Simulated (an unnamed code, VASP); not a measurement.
Two plane-wave programs on BN

```
B N
1.0
     0.00000    3.53816    2.38523
     1.05300    0.00000    2.38523
     1.05300    3.53816    0.00000
B N
1 1
Direct
  0.99190 0.99190 0.00810
  0.67480 0.67480 0.32520
```

Change from the starting cell: strain +e along x and -e along y -0.1100, strain +e along z and -e/2 along x and y +0.1000.

Alike in both runs: functional PBE; dispersion D3(BJ); k mesh 12 × 12 × 12; occupations gaussian, width 0.05 eV; no spin polarisation.

The unnamed code relaxed the structure, and its values are those at the end. VASP's run is a single point on that final structure, the one shown.

```csv
,VASP,unnamed code
version,VASP 6.6.1,unnamed code
potentials or method,"VASP PAW PBE potentials, release 64 (B, N)","scalar-relativistic, plane waves, PAW"
plane-wave cutoff (eV),600,520
valence electrons in the cell,8,8
```

|  | VASP | unnamed code | unnamed code less VASP |
| --- | --- | --- | --- |
| gap on the k mesh at the Fermi level (eV) | 0.54 | 0.55 | +0.006 |
| least direct gap on the mesh (eV) | 2.31 | 2.32 | +0.013 |
| pressure (GPa) | 34.7 | 34.5 | -0.20 |
| rms of the force components (eV/Å) | 0.026 | 0.001 | -0.0252 |

Both programs put the cell under a high pressure, so it lies far from rest at this level. The unnamed code's warnings: stress scf threshold loose.

Time and hardware:

|  | unnamed code | VASP |
| --- | --- | --- |
| wall time | 12 s | not given |
| run on | 1 thread | 1 core |
| processor | AMD EPYC 9R45 (Zen 5) | Intel Xeon 8259CL |
| launch command | `dft run input.yaml --threads 1 --pin off --max-ram 2048MiB --backend cpu --events-out ev --progress --plain --runs-dir out` | `mpirun -np 1 vasp_std > vasp.out` |

Each run was timed once on a host shared with other jobs, which can slow it. The unnamed code's time covers its whole relaxation, of 5 steps. The unnamed code was a development build.
